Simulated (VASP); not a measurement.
Hf7GaO15 (a cell with a defect), 23 atoms in the cell. The cell holds a defect, 23 atoms: a = 7.471 Å, b = 6.784 Å, c = 7.336 Å, α = 63.75°, β = 65.72°, γ = 61.72°. 

- Program: VASP 6.6.1
- Task: single point
- Functional: PBE
- Potentials or basis: VASP PAW PBE potentials, release 64 (Hf_pv, Ga_d, O)
- Cutoff: 520 eV
- k mesh: 1 × 1 × 1
- Occupations: fermi-dirac, width 0.01 eV
- Spin: collinear spin
- Starting moments: [0.0, 0.02, 0.0, 0.0, 0.02, 0.0, 0.0, 0.06, 0.0, 0.01, 0.0, 0.05, 0.03, 0.0, 0.03, 0.0, 0.0, 0.01, 0.04, 0.0, 0.0, 0.04, 0.0] μB
- Fixed moment: 1 μB
- Dipole correction: no
- Further INCAR settings: ALGO = Normal; EDIFF = 1e-06; NBANDS = 108

Potentials or basis: VASP PAW PBE potentials, release 64 (Hf_pv, Ga_d, O).

Command:

```bash
$ cat potpaw_PBE.64/Hf_pv/POTCAR potpaw_PBE.64/Ga_d/POTCAR potpaw_PBE.64/O/POTCAR > POTCAR
$ mpirun -np 1 vasp_gam > vasp.out
```

Hardware: 1 thread of Intel Xeon 8481C, with other jobs on the host.

Problem. Estimate the wall time of this run.

Solution. Run time: 2.8 min on 1 thread of Intel Xeon 8481C, on a shared host, peak memory 0.5 GiB. Counts: scf iterations 17, k points 1.
